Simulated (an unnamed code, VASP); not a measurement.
## I in VASP and in the unnamed code

INCAR

```
PREC     = Accurate       # precision mode
ENCUT    = 520            # plane-wave cutoff, eV
EDIFF    = 1E-6           # SCF threshold, eV
ISMEAR   = 0              # smearing method
SIGMA    = 0.1            # smearing width, eV
LREAL    = F              # projectors in reciprocal space
LASPH    = T              # aspherical terms in the spheres
NELM     = 100            # most SCF steps
ALGO     = Fast           # electronic algorithm
ISIF     = 2              # what is computed and relaxed
LWAVE    = F              # write WAVECAR
LCHARG   = T              # write CHGCAR
GGA      = PE             # functional
LELF     = T              # ELF
LVHAR    = T            
NBANDS   = 10             # bands
```

KPOINTS

```
regular mesh
0
Gamma
  18 18 18
```

Contents of POSCAR:

```
I
1.0
   -1.5270078605      1.5270078605      4.2822084166
    1.5270078605     -1.5270078605      4.2822084166
    1.5270078605      1.5270078605     -4.2822084166
I
1
Direct
    0.0000000000      0.0000000000      0.0000000000
```

Input for the unnamed code:

```yaml
crystal:
  lattice:
    - [-1.5270078605, 1.5270078605, 4.2822084166]
    - [1.5270078605, -1.5270078605, 4.2822084166]
    - [1.5270078605, 1.5270078605, -4.2822084166]
  atoms:
    - { symbol: I, position: [0.0, 0.0, 0.0] }
basis:
  ecutwfc: 420
kpoints:
  mp_grid: { grid: [18, 18, 18] }
hamiltonian:
  xc: pbe
scf:
  occupations: { method: gaussian, width: 0.1 }
output:
  forces: true
  stress: true
  eigenvalues: true
```

Alike in both runs: task single point; functional PBE; k mesh 18 × 18 × 18; occupations gaussian, width 0.1 eV; no spin polarisation.

```csv
,VASP,unnamed code
version,VASP 6.6.1,unnamed code
potentials or method,"VASP PAW PBE potentials, release 64 (I)","scalar-relativistic, plane waves, PAW"
plane-wave cutoff (eV),520,420
valence electrons in the cell,7,17
```

The unnamed code gave:

| Property | Result |
| --- | --- |
| gap on the k mesh at the Fermi level (eV) | none |
| pressure (GPa) | 5.8 |
| traceless stress, the component that is largest in VASP (GPa) | -5.68 |

Problem. Which values does VASP return?

Solution. gap on the k mesh at the Fermi level (eV): none; pressure (GPa): 5.8; traceless stress, the component that is largest in VASP (GPa): -5.63.

A gap of «none» marks a metal or a gap that the smearing closes. VASP's potentials hold 7 valence electrons a cell and the unnamed code's 17, so a difference there can come from the potentials and not from the codes.

Neither program's run includes spin-orbit coupling.

Time and hardware:

- unnamed code: 21 s of wall time on 1 thread of an Arm Neoverse N1, started by `dft run input.yaml --threads 1 --pin off --max-ram 1331MiB --backend cpu --events-out ev --progress --plain --runs-dir out`.

Each run was timed once on a shared host, so it is rough. A time includes anything else that the run computed. The unnamed code was a development build. These times show the scale of the cost.
